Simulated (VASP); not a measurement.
Runs of VASP 6.6.1 on CsH. Symmetry: P6_3mc, No. 186, hexagonal system. The conventional cell has a = 4.690 Å, b = 4.690 Å, c = 7.659 Å, α = 90.00°, β = 90.00°, γ = 120.00°. Within 3.8 Å of Cs (site symmetry 3m) lie 4 H at 2.87 Å. Within 3.8 Å of H (site symmetry 3m) lie 4 Cs at 2.87 Å. 

| cell | gap on the mesh (eV) | pressure (GPa) | largest force (eV/Å) |
| --- | --- | --- | --- |
| relaxed | 2.99 | 0.0 | - |
| relaxed to 10 GPa | (a) | 10.0 | 0.01 |
| relaxed to 5 GPa | 2.62 | 5.1 | 0.01 |
| relaxed to 20 GPa | 1.49 | 20.1 | 0.02 |

Alike in all rows: task relaxation of cell and atoms; level PBEsol; potentials or basis VASP PAW PBE potentials, release 64 (Cs_sv, H); no spin polarisation; k mesh 6 × 6 × 3; cutoff (eV) 600; smearing gaussian 0.02 eV.

**Question.** Fill in the values left out.

**Answer.** (a) 2.31.

Caveats: the PAW data sets were made with another functional, which shifts forces and pressure a little; spin-orbit coupling is left out, which moves the levels of the heavy elements; the cell is relaxed towards a set pressure, so the run minimises the enthalpy, not the energy (at least some runs); a cell axis changed by over 15 % at a fixed basis, so the end point is rough (at least some runs).

A k mesh can miss the band edges, and the runs leave out spin-orbit coupling on Cs.

Run times: 4 timed runs behind this (PBEsol cell relaxation; inputs of 4 atoms) needed 7.3 to 12 min of wall time each, on one MPI rank of Intel Xeon Platinum 8488C (Sapphire Rapids). Launch command: `mpirun -np 1 vasp_std > vasp.out`. The hosts were shared, so the times are rough.
